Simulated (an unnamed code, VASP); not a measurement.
**Al3GaN4: VASP beside the unnamed code**

```
Al Ga N
1.0
    -5.04341    0.00000   -0.00011
     0.00000   -3.13007    0.00000
    -2.02384    0.00000   10.83594
Al Ga N
6 2 8
Direct
  0.21642 0.50000 0.70836
  0.41642 0.50000 0.20836
  0.98224 0.50000 0.04210
  0.78224 0.50000 0.54210
  0.68269 0.00000 0.79055
  0.88269 0.00000 0.29055
  0.11746 0.00000 0.95780
  0.31746 0.00000 0.45780
  0.50568 0.00000 0.95786
  0.70568 0.00000 0.45786
  0.59423 0.50000 0.70828
  0.79423 0.50000 0.20828
  0.35696 0.50000 0.04480
  0.15696 0.50000 0.54480
  0.06167 0.00000 0.78785
  0.26167 0.00000 0.28785
```

Alike in both runs: task single point; functional PBEsol; k mesh 5 × 7 × 2; occupations gaussian, width 0.05 eV; no spin polarisation.

|  | VASP | unnamed code |
| --- | --- | --- |
| version | VASP 6.6.1 | unnamed code |
| potentials or method | VASP PAW PBE potentials, release 64 (Al, Ga_d, N) | scalar-relativistic, plane waves, PAW |
| plane-wave cutoff (eV) | 520 | 420 |
| valence electrons in the cell | 84 | 84 |

|  | VASP | unnamed code | unnamed code less VASP |
| --- | --- | --- | --- |
| gap on the k mesh at the Fermi level (eV) | 0.46 | 0.46 | +0.003 |
| least direct gap on the mesh (eV) | 0.80 | 0.80 | +0.001 |
| pressure (GPa) | 15.0 | 14.8 | -0.17 |
| traceless stress, the component that is largest in VASP (GPa) | 12.56 | 12.33 | -0.228 |
| rms of the force components (eV/Å) | 2.655 | 2.621 | -0.0339 |

VASP's potentials were made for PBE, not for PBEsol. Atom by atom the forces differ by 0.035 eV/Å (rms over components). With one functional, cell and mesh, what is left measures potentials, basis and numerics.

How long it took:

- unnamed code: 6.8 s of wall time on 2 threads of an Intel Xeon 6975P-C (Granite Rapids), started by `dft run input.yaml --threads 2 --pin off --max-ram 5120MiB --backend cpu --events-out ev --progress --plain --runs-dir out`.

Each time is that of a single run on a shared host, so it is rough. A time includes anything else that the run computed. The unnamed code was a development build. These times show the scale of the cost.
